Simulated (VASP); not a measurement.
Write the native input for VASP 6.6.1 that does the following.

- Task: relaxation of cell and atoms
- Functional: revPBE
- Dispersion: D4
- Potentials or basis: VASP PAW PBE potentials, release 64 (Te, Mo_sv)
- Cutoff: 600 eV
- k mesh: 9 × 9 × 1
- Occupations: fermi-dirac, width 0.05 eV
- Spin: no spin polarisation
- Dipole correction: no
- Further INCAR settings: ALGO = Normal; EDIFF = 1e-06; IBRION = 2; EDIFFG = -0.01; NSW = 60; ISIF = 3

The structure of Te2Mo lies in POSCAR:

```
Te2Mo
1.0
    3.5624185427      0.0000000000      0.0000000000
   -1.7812092714      3.0851449569      0.0000000000
    0.0000000000      0.0000000000     31.5632657400
Te Mo
6 3
Direct
    0.0000000000      0.0000000000      0.0567620800
    0.3333333333      0.6666666667      0.2889862200
    0.3333333333      0.6666666667      0.8244042500
    0.3333333333      0.6666666667      0.1755957500
    0.3333333333      0.6666666667      0.7110137800
    0.0000000000      0.0000000000      0.9432379200
    0.3333333333      0.6666666667      0.0000000000
    0.0000000000      0.0000000000      0.2323060100
    0.0000000000      0.0000000000      0.7676939900
```

These files were run (other wordings do the same):

INCAR

```
SYSTEM = Te2Mo
ALGO = Normal ; EDIFF = 1E-6
EDIFFG = -0.01 ; ENCUT = 600
GGA = RE ; IBRION = 2
ISIF = 3 ; ISMEAR = -1
IVDW = 13 ; LASPH = .True.
LCHARG = .False. ; LREAL = .False.
LWAVE = .False. ; NELM = 100
NSW = 60 ; PREC = Accurate
SIGMA = 0.05
```

KPOINTS

```
k-points
0
Gamma
  9 9 1
  0 0 0
```

Potentials or basis: VASP PAW PBE potentials, release 64 (Te, Mo_sv).

Command:

```sh
$ cat potpaw_PBE.64/Te/POTCAR potpaw_PBE.64/Mo_sv/POTCAR > POTCAR
$ mpirun -np 1 vasp_std > vasp.out
```

It gave:

The relaxed cell is a = 3.488 Å, b = 3.488 Å, c = 29.338 Å, α = 90.00°, β = 90.00°, γ = 120.00°. The space group after relaxing (to 0.1 Å) is P-6m2 (No. 187) and the energy gained by relaxing is 32.4 meV/atom. The ionic steps are 29, the largest force after relaxing is 0.007 eV/Å and the band gap on the k mesh is 0.73 eV (least direct gap 1.13 eV). The dispersion energy per atom is -0.863 eV.

Caveat: there is no dipole correction, which matters where the two faces differ; the relaxation moved the vacuum too, so the length across it says nothing of the material; the PAW data sets were made with another functional, which shifts forces and pressure a little; spin-orbit coupling is left out, which moves the levels of the heavy elements.

Wall time 50 min on 1 thread of Intel(R) Xeon(R) 6975P-C (Granite Rapids) (shared host), peak memory 0.63 GiB.
